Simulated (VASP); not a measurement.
# GaAs in VASP: further runs

GaAs is run at these levels: LDA; tasks: single point.

All numbers are computed with VASP 6.6.1; they aren't measurements. Logs are shortened: lines on timing, memory, paths and dates and some standing lists are left out, and cuts for length are marked.

## (1) The cell of the first run

The cell holds a slab with vacuum, 2 atoms: a = 3.706 Å, b = 3.706 Å, c = 28.000 Å, α = 90.00°, β = 90.00°, γ = 120.00°.

## (2) Single point, LDA

Contents of INCAR:

```
PREC     = Accurate       # precision mode
ENCUT    = 400            # plane-wave cutoff, eV
EDIFF    = 1E-6           # SCF threshold, eV
ISMEAR   = 0              # smearing method
SIGMA    = 0.02           # smearing width, eV
LREAL    = F              # projectors in reciprocal space
LASPH    = T              # aspherical terms in the spheres
NELM     = 120            # most SCF steps
ALGO     = Normal         # electronic algorithm
ISIF     = 2              # what is computed and relaxed
LWAVE    = F              # write WAVECAR
LCHARG   = F              # write CHGCAR
LDIPOL   = T            
IDIPOL   = 3            
DIPOL    = 0.5 0.5 0.500
GGA      = CA             # functional
NBANDS   = 16             # bands
GGA_COMPAT= F            
NELMDL   = -8
```

Contents of KPOINTS:

```
Automatic mesh
0
Gamma
  12 12 1
```

Contents of POSCAR:

```
GaAs
1.0
    3.7060000000      0.0000000000      0.0000000000
   -1.8530000000      3.2094901464      0.0000000000
    0.0000000000      0.0000000000     28.0000000000
Ga As
1 1
Direct
    0.3333333333      0.6666666667      0.5127500000
    0.6666666667      0.3333333333      0.4872500000
```

Potentials or basis: VASP PAW LDA potentials, release 64 (Ga_d, As).

Started as:

```sh
cat potpaw_LDA.64/Ga_d/POTCAR potpaw_LDA.64/As/POTCAR > POTCAR
mpirun -np 1 vasp_std > vasp.out
```

OUTCAR:

```text
PREC = Accurate
   ENCUT = 400
   EDIFF = 1E-6
   ISMEAR = 0
   LREAL = F
   LASPH = T
   NELM = 120
   ISIF = 2
   GGA = CA
   NELMDL = -8

 ion  position               nearest neighbor table
   1  0.333  0.667  0.513-   2 2.26   2 2.26   2 2.26
   2  0.667  0.333  0.487-   1 2.26   1 2.26   1 2.26

  LATTYP: Found a hexagonal cell.
 ALAT       =     3.7060000000
 C/A-ratio  =     7.5553157043

  Lattice vectors:

 A1 = (   3.7060000000,   0.0000000000,   0.0000000000)
 A2 = (  -1.8530000000,   3.2094901464,   0.0000000000)
 A3 = (   0.0000000000,   0.0000000000,  28.0000000000)

Analysis of symmetry for initial positions (statically):
=====================================================================
 Subroutine PRICEL returns:
 Original cell was already a primitive cell.

 Routine SETGRP: Setting up the symmetry group for a
 hexagonal supercell.

 Subroutine GETGRP returns: Found  6 space group operations
 (whereof  6 operations were pure point group operations)
 out of a pool of 24 trial point group operations.

The static configuration has the point symmetry C_3v.

Analysis of symmetry for dynamics (positions and initial velocities):
=====================================================================
 Subroutine PRICEL returns:
 Original cell was already a primitive cell.

 Routine SETGRP: Setting up the symmetry group for a
 hexagonal supercell.

 Subroutine GETGRP returns: Found  6 space group operations
 (whereof  6 operations were pure point group operations)
 out of a pool of 24 trial point group operations.

The dynamic configuration has the point symmetry C_3v.

 Subroutine INISYM returns: Found  6 space group operations
 (whereof  6 operations are pure point group operations),
 and found     1 'primitive' translations

----------------------------------------------------------------------------------------

                                     Primitive cell

  volume of cell :     333.0424

  direct lattice vectors                    reciprocal lattice vectors
     3.706000000  0.000000000  0.000000000     0.269832704  0.155787984  0.000000000
    -1.853000000  3.209490146  0.000000000     0.000000000  0.311575968  0.000000000
     0.000000000  0.000000000 28.000000000     0.000000000  0.000000000  0.035714286

  length of vectors
     3.706000000  3.706000000 28.000000000     0.311575968  0.311575968  0.035714286

  position of ions in fractional coordinates (direct lattice)
     0.333333333  0.666666667  0.512750000
     0.666666667  0.333333333  0.487250000

  ion indices of the primitive-cell ions
   primitive index   ion index
                 1           1
                 2           2

----------------------------------------------------------------------------------------

 KPOINTS: Automatic mesh

Automatic generation of k-mesh.
 Grid dimensions read from file:
 generate k-points for:   12   12    1

 Generating k-lattice:

  Cartesian coordinates                     Fractional coordinates (reciprocal lattice)
     0.022486059  0.012982332  0.000000000     0.083333333  0.000000000  0.000000000
     0.000000000  0.025964664  0.000000000     0.000000000  0.083333333  0.000000000
     0.000000000  0.000000000  0.035714286     0.000000000  0.000000000  1.000000000

  Length of vectors
     0.025964664  0.025964664  0.035714286

  Shift w.r.t. Gamma in fractional coordinates (k-lattice)
     0.000000000  0.000000000  0.000000000

 Subroutine IBZKPT returns following result:
 ===========================================

 Found     19 irreducible k-points:

 Following reciprocal coordinates:
            Coordinates               Weight
  0.000000  0.000000  0.000000      1.000000
  0.083333 -0.000000  0.000000      6.000000
  0.166667 -0.000000  0.000000      6.000000
  0.250000  0.000000  0.000000      6.000000
  0.333333 -0.000000  0.000000      6.000000
  0.416667 -0.000000  0.000000      6.000000
[... 11 lines left out ...]
  0.333333  0.250000  0.000000     12.000000
  0.333333  0.333333  0.000000      2.000000
   k-points           NKPTS =     19   k-points in BZ     NKDIM =     19   number of bands    NBANDS=     16
   number of dos      NEDOS =    301   number of ions     NIONS =      2
   total plane-waves  NPLWV = 110592
   dimension x,y,z NGX =    24 NGY =   24 NGZ =  192
   dimension x,y,z NGXF=    48 NGYF=   48 NGZF=  384
   ions per type =               1   1
   NGX,Y,Z   is equivalent  to a cutoff of  10.77, 10.77, 11.40 a.u.
   NGXF,Y,Z  is equivalent  to a cutoff of  21.53, 21.53, 22.80 a.u.
 SYSTEM =  unknown system
   PREC   = accura    normal or accurate (medium, high low for compatibility)
   ISTART =      0    job   : 0-new  1-cont  2-samecut
   ICHARG =      2    charge: 1-file 2-atom 10-const
   ISPIN  =      1    spin polarized calculation?
   LNONCOLLINEAR =      F non collinear calculations
   LSORBIT =      F    spin-orbit coupling
   LASPH  =      T    aspherical Exc in radial PAW
   ENCUT  =  400.0 eV  29.40 Ry    5.42 a.u.   6.04  6.04 45.66*2*pi/ulx,y,z
   NELM   =    120;   NELMIN=  2; NELMDL= -8     # of ELM steps
   EDIFF  = 0.1E-05   stopping-criterion for ELM
   LREAL  =      F    real-space projection
   EDIFFG = 0.1E-04   stopping-criterion for IOM
   NSW    =      0    number of steps for IOM
   IBRION =     -1    ionic relax: 0-MD 1-quasi-New 2-CG
   NFREE  =      0    steps in history (QN), initial steepest desc. (CG)
   ISIF   =      2    stress and relaxation
   ISYM   =      2    0-nonsym 1-usesym 2-fastsym
   POTIM  = 0.5000    time-step for ionic-motion
   TEBEG  =    0.0;   TEEND  =   0.0 temperature during run
   PSTRESS=    0.0 pullay stress
   NELECT =      18.0000    total number of electrons
   NUPDOWN=      -1.0000    fix difference up-down
   EMIN   =  10.00;   EMAX   =-10.00  energy-range for DOS
   EFERMI =   0.00;   METHOD = LEGACY
   ISMEAR =     0;   SIGMA  =   0.02  broadening in eV -4-tet -1-fermi 0-gaus
   EFERMI_NEDOS =   21; number of points for ismear=-14 and -15
   IALGO  =     38    algorithm
   IMIX   =      4    mixing-type and parameters
     AMIX     =   0.40;   BMIX     =  1.00
     AMIX_MAG =   1.60;   BMIX_MAG =  1.00
  volume/ion in A,a.u.               =     166.52      1123.74
  Fermi-wavevector in a.u.,A,eV,Ry     =   0.618965  1.169674  5.212626  0.383117
  Thomas-Fermi vector in A             =   1.677594
   LORBIT       =      0    0 simple, 1 ext, 2 COOP (PROOUT), +10 PAW based schemes
   GGA     = CA    functional components
   LHFCALC =     F    Hartree Fock is set to
   AEXX    =    0.0000 exact exchange contribution
   IVDW    =     0    specifies the selected vdW correction
   LEPSILON=     F    determine dielectric tensor
   LRPA    =     F    only Hartree local field effects (RPA)
 non-spin polarized calculation
 Gauss-broadening in eV      SIGMA  =   0.02
  energy-cutoff  :      400.00
  volume of cell :      333.04
 maximum number of plane-waves:      6132
   NGX = 13   NGY = 13   NGZ = 91

 dipolmoment           0.000000      0.000000      0.000004 electrons x Angstroem

 number of electron      18.0000016 magnetization

 dipolmoment           0.000000      0.000000     -0.063592 electrons x Angstroem

 Free energy of the ion-electron system (eV)
  ---------------------------------------------------
  ext. energy  EPLUGINS =         0.00000000
  ---------------------------------------------------
  free energy    TOTEN  =        -8.26438768 eV

  energy without entropy =       -8.26438768  energy(sigma->0) =       -8.26438768

 E-fermi :  -3.3685     XC(G=0):  -1.7493

 val. band max:       -3.4515155611   @ k =   0.0000   0.0000   0.0000
 cond. band min:      -2.4622661837   @ k =   0.5000   0.0000   0.0000
 fundamental gap:      0.9892493774
 Fermi energy:        -3.3685019822

 k-point     1 :       0.0000    0.0000    0.0000
  band No.  band energies     occupation
      1     -18.6091      2.00000
      2     -18.4924      2.00000
      3     -18.4924      2.00000
      4     -18.3881      2.00000
      5     -18.3881      2.00000
      6     -16.0243      2.00000
[... 8 lines left out ...]
     15       1.7501      0.00000
     16       1.8096      0.00000

 k-point     2 :       0.0833   -0.0000    0.0000
  band No.  band energies     occupation
      1     -18.6094      2.00000
      2     -18.4928      2.00000
      3     -18.4898      2.00000
      4     -18.3895      2.00000
      5     -18.3864      2.00000
      6     -15.9375      2.00000
[... 8 lines left out ...]
     15       1.7259      0.00000
     16       1.8571      0.00000

 k-point     3 :       0.1667   -0.0000    0.0000
  band No.  band energies     occupation
      1     -18.6135      2.00000
      2     -18.4912      2.00000
      3     -18.4835      2.00000
      4     -18.3933      2.00000
      5     -18.3809      2.00000
      6     -15.6805      2.00000
[... 8 lines left out ...]
     15       2.1084      0.00000
     16       2.3603      0.00000

 k-point     4 :       0.2500    0.0000    0.0000
  band No.  band energies     occupation
      1     -18.6248      2.00000
      2     -18.4844      2.00000
      3     -18.4767      2.00000
      4     -18.3978      2.00000
      5     -18.3714      2.00000
      6     -15.2668      2.00000
[... 8 lines left out ...]
     15       2.5813      0.00000
     16       2.7570      0.00000
[... 229 lines left out ...]
 k-point    17 :       0.2500    0.2500    0.0000
  band No.  band energies     occupation
      1     -18.6444      2.00000
      2     -18.4768      2.00000
      3     -18.4632      2.00000
      4     -18.3992      2.00000
      5     -18.3599      2.00000
      6     -14.0262      2.00000
[... 8 lines left out ...]
     15       3.7015      0.00000
     16       3.9566      0.00000

 k-point    18 :       0.3333    0.2500    0.0000
  band No.  band energies     occupation
      1     -18.6473      2.00000
      2     -18.4763      2.00000
      3     -18.4598      2.00000
      4     -18.3976      2.00000
      5     -18.3606      2.00000
      6     -13.6551      2.00000
[... 8 lines left out ...]
     15       4.4373      0.00000
     16       4.7756      0.00000

 k-point    19 :       0.3333    0.3333    0.0000
  band No.  band energies     occupation
      1     -18.6469      2.00000
      2     -18.4772      2.00000
      3     -18.4577      2.00000
      4     -18.3959      2.00000
      5     -18.3635      2.00000
      6     -13.5087      2.00000
[... 8 lines left out ...]
     15       4.6444      0.00000
     16       5.4983      0.00000

------------------------ aborting loop because EDIFF is reached ----------------------------------------

 vacuum level on the upper side and lower side of the slab       (xc-potential included)        -0.480         0.467

  FORCE on cell =-STRESS in cart. coord.  units (eV):
  Direction    XX          YY          ZZ          XY          YZ          ZX
  --------------------------------------------------------------------------------------
  -------------------------------------------------------------------------------------
  Total        4.6251343      4.6251343      0.0565422      0.0000000      0.0000000      0.0000000
  in kB       22.2502780     22.2502780      0.2720095      0.0000000      0.0000000      0.0000000
  external PRESSURE =      14.9241885 kB  Pullay stress =       0.0000000 kB

 VOLUME and BASIS-vectors are now :
 -----------------------------------------------------------------------------
  energy-cutoff  :      400.00
  volume of cell :      333.04
      direct lattice vectors                 reciprocal lattice vectors
     3.706000000  0.000000000  0.000000000     0.269832704  0.155787984  0.000000000
    -1.853000000  3.209490146  0.000000000     0.000000000  0.311575968  0.000000000
     0.000000000  0.000000000 28.000000000     0.000000000  0.000000000  0.035714286

 POSITION                                       TOTAL-FORCE (eV/Angst)
 -----------------------------------------------------------------------------------
     -0.00000      2.13966     14.35700         0.000000      0.000000      0.160709
      1.85300      1.06983     13.64300        -0.000000      0.000000     -0.160709
 -----------------------------------------------------------------------------------
    total drift:                               -0.000000     -0.000000      0.000632

  FREE ENERGIE OF THE ION-ELECTRON SYSTEM (eV)
  ---------------------------------------------------
  free  energy   TOTEN  =        -8.2643876806 eV

  energy  without entropy=       -8.2643876806  energy(sigma->0) =       -8.26438768

 vacuum level on the upper side and lower side of the slab         0.627         1.597
```

Run time: 1.8 min. Hardware: 1 thread of Intel Xeon 8481C, shared host; peak memory 0.29 GiB.

What came out:

| Property | Result |
| --- | --- |
| Free energy | -8.2644 eV |
| Largest force | 0.161 eV/Å |
| Band gap on the k mesh | 0.99 eV (least direct gap 1.75 eV) |

Forces in eV/Å, atoms in the order of the input:
```
Ga   0.000  0.000  0.161
As   0.000  0.000 -0.161
```

(Continued in part 2 of 2.)

The gap in the log of VASP goes by the Fermi energy; the results here count the filled bands.